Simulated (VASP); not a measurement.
**P: single point with PBE**

Crystal: P.

```
P
1.0
     0.00000    1.70862    1.70862
     1.70862    0.00000    1.70862
     1.70862    1.70862    0.00000
P
1
Direct
  0.00000 0.00000 0.00000
```

This isn't the form of P at room conditions, which is orthorhombic.

```yaml
Program: VASP 6.6.1
Task: single point
Functional: PBE
Potentials_or_basis: VASP PAW PBE potentials, release 64 (P)
Cutoff: 500 eV
k_mesh: 19 × 19 × 19
Occupations: fermi-dirac, width 0.08 eV
Spin: no spin polarisation
Dipole_correction: no
Further_INCAR_settings: ALGO = Normal; EDIFF = 1e-06; NBANDS = 8
```

| Property | Result |
| --- | --- |
| Pressure | 71.0 GPa |
| Band gap on the k mesh | zero (an odd number of electrons rules out a gap without spin polarisation) |

Levels at points of the mesh, in eV from the Fermi level:
```
           k point  band 1  band 2  band 3  band 4  band 5
(0.00, 0.00, 0.00)  -20.99   10.94   10.94   10.94   12.19
```

It took 9.3 s on 1 thread of AMD EPYC 7R13 Processor (Zen 3) (shared host), peak memory 0.09 GiB.

Caveat: the cell stands under pressure; an odd number of electrons without spin polarisation forces a metal; a magnetic or distorted state may lie lower.
